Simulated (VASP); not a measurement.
A run of VASP 6.6.1 is set up as follows.

The input POSCAR:

```
CsPbCl3
1.0
    5.7331733935      0.0000000000      0.0000000000
    0.0000000000      5.7331733935      0.0000000000
    0.0000000000      0.0000000000      5.7331733935
Cs Pb Cl
1 1 3
Direct
    0.0000000000      0.0000000000      0.0000000000
    0.5000000000      0.5000000000      0.5000000000
    0.5000000000      0.5000000000      0.0000000000
    0.5000000000      0.0000000000      0.5000000000
    0.0000000000      0.5000000000      0.5000000000
```

INCAR.step1

```
PREC = Accurate
ENCUT = 600
ISMEAR = -1
SIGMA = 0.02
LREAL = F
LASPH = T
NELM = 100
GGA = PE
ALGO = Normal
EDIFF = 1E-4
LWAVE = T
LCHARG = F
```

Contents of INCAR.step2:

```
PREC = Accurate
ENCUT = 600
EDIFF = 1E-6
ISMEAR = -1
SIGMA = 0.02
LREAL = F
LASPH = T
NELM = 100
ALGO = Normal
ISIF = 3
LWAVE = F
LCHARG = F
METAGGA = R2SCAN
LMIXTAU = T
IBRION = 2
NSW = 80
EDIFFG = -0.005
ISTART = 1
```

KPOINTS

```
Automatic mesh
0
Gamma
  4 4 4
```

Potentials or basis: VASP PAW PBE potentials, release 64 (Cs_sv, Pb_d, Cl).

Run with:

```console
$ cat potpaw_PBE.64/Cs_sv/POTCAR potpaw_PBE.64/Pb_d/POTCAR potpaw_PBE.64/Cl/POTCAR > POTCAR
$ cp INCAR.step1 INCAR
$ mpirun -np 1 vasp_std > vasp.out
$ cp INCAR.step2 INCAR
$ mpirun -np 1 vasp_std > vasp.out
```

**Question.** What does it give for the relaxed volume?

**Answer.** 36.64 Å³/atom.

**Question.** Predict the space group after relaxing (to 0.1 Å).

**Answer.** Pm-3m (No. 221).

**Question.** What does it give for the relaxed cell?

**Answer.** a = 5.679 Å, b = 5.679 Å, c = 5.679 Å, α = 90.00°, β = 90.00°, γ = 90.00°.

**Question.** Predict the band gap on the k mesh.

**Answer.** 2.48 eV.

Final structure:
```xyz
5
Lattice="5.6793 0.0000 0.0000 0.0000 5.6793 0.0000 0.0000 0.0000 5.6793" Properties=species:S:1:pos:R:3 pbc="T T T"
Cs    0.0000    0.0000    0.0000
Pb    2.8397    2.8397    2.8397
Cl    2.8397    2.8397    0.0000
Cl    2.8397    0.0000    2.8397
Cl    0.0000    2.8397    2.8397
```

Caveat: the PAW data sets were made with another functional, which shifts forces and pressure a little; spin-orbit coupling is left out, which moves the levels of the heavy elements. A k mesh can miss the band edges.

Timing: the r2SCAN cell relaxation behind this (5 atoms in its input) needed 7.9 min (wall time) on one MPI rank of Intel Xeon Platinum 8488C (Sapphire Rapids). The host was shared with other jobs.
